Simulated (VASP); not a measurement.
# Zr3Si2: relaxation of cell and atoms with PBE

The system is Zr3Si2.

```xyz
5
Lattice="4.1565 0.0000 0.0000 -2.0782 3.5996 0.0000 0.0000 0.0000 5.1695" Properties=species:S:1:pos:R:3 pbc="T T T"
Zr    2.0782    1.1999    4.1694
Zr    0.0000    2.3997    1.0001
Zr    0.0000    0.0000    0.0000
Si    2.0782    1.1999    1.6629
Si    0.0000    2.3997    3.5066
```

The cell was built from a structure type or drawn by symmetry, and may not be a known phase.

```yaml
Program: VASP 6.6.1
Task: relaxation of cell and atoms
Functional: PBE
Potentials_or_basis: VASP PAW PBE potentials, release 64 (Zr_sv, Si)
Cutoff: 600 eV
k_mesh: 6 × 6 × 4
Occupations: gaussian, width 0.1 eV
Spin: no spin polarisation
Dipole_correction: no
Further_INCAR_settings: ALGO = Fast; EDIFF = 1e-06; IBRION = 2; EDIFFG = -0.04; NSW = 90; ISIF = 3
```

```
Relaxed volume                        : 20.94 Å³/atom
Relaxed cell                          : a = 4.694 Å, b = 4.694 Å, c = 5.485 Å, α = 90.00°, β = 90.00°, γ = 120.00°
Space group after relaxing (to 0.1 Å) : P-3m1 (No. 164)
Energy gained by relaxing             : 1227.6 meV/atom
Ionic steps                           : 16
Pressure after relaxing               : -0.1 GPa
Largest force after relaxing          : 0.037 eV/Å
Band gap on the k mesh                : zero (bands 22 and 23 overlap by 0.75 eV)
```

Forces on the atoms (eV/Å):
```
Zr   0.000  0.000 -0.037
Zr   0.000  0.000  0.037
Zr   0.000  0.000  0.000
Si   0.000  0.000  0.020
Si   0.000  0.000 -0.020
```

Stress tensor (GPa, compression positive):
```
-0.18  0.00  0.00
 0.00 -0.18  0.00
 0.00  0.00  0.06
```

Step by step:
```
step  energy change (eV)  largest force (eV/Å)  pressure (GPa)  volume (Å³)
   1              0.0000                2.2098           55.08        77.34
   2             -0.4339                1.6717          -17.88       153.13
   3             -4.2999                2.3065           -1.09       107.84
   4             -4.8909                1.8759           -1.36       108.06
   5             -5.1430                1.4092           -0.82       108.07
   6             -5.5719                1.4496           -0.50       106.96
   7             -5.9469                1.3046            0.83       104.97
   8             -5.9604                1.2821            1.26       104.51
   9             -6.1165                0.1838           -2.03       106.88
  10             -6.1165                0.1969           -1.99       106.84
  11             -6.1237                0.1609            1.93       102.89
  12             -6.1342                0.1031            0.16       104.58
  13             -6.1361                0.0806            0.03       104.62
  14             -6.1362                0.0907            0.00       104.63
  15             -6.1371                0.0547           -0.03       104.64
  16             -6.1379                0.0372           -0.10       104.68
```

Final structure:
```
Zr Si
1.0
     4.69422    0.00000    0.00000
    -2.34711    4.06532    0.00000
     0.00000    0.00000    5.48526
Zr Si
3 2
Cartesian
  2.3471 1.3551 3.9402
  0.0000 2.7102 1.5451
  0.0000 0.0000 0.0000
  2.3471 1.3551 1.2238
  0.0000 2.7102 4.2615
```

Levels at points of the mesh, in eV from the Fermi level:
```csv
k point,band 18,band 19,band 20,band 21,band 22,band 23,band 24,band 25,band 26
"(0.00, 0.00, 0.00)",-2.03,-2.03,-1.60,-1.60,0.17,1.34,1.71,1.71,1.89
"(0.50, 0.00, 0.00)",-1.98,-1.69,-1.40,-1.09,-0.64,-0.24,0.71,1.17,1.42
"(0.00, 0.00, 0.50)",-2.23,-2.23,-2.16,-0.98,-0.98,1.56,1.62,1.62,2.17
"(0.50, 0.00, 0.50)",-2.19,-2.15,-1.98,-0.61,-0.53,0.37,0.96,1.20,1.43
```

It took 50 min on 1 thread of Intel Xeon 8259CL (shared host), peak memory 0.27 GiB.

Caveat: the volume moved by over 15 % at a fixed basis, so the end points are rough.
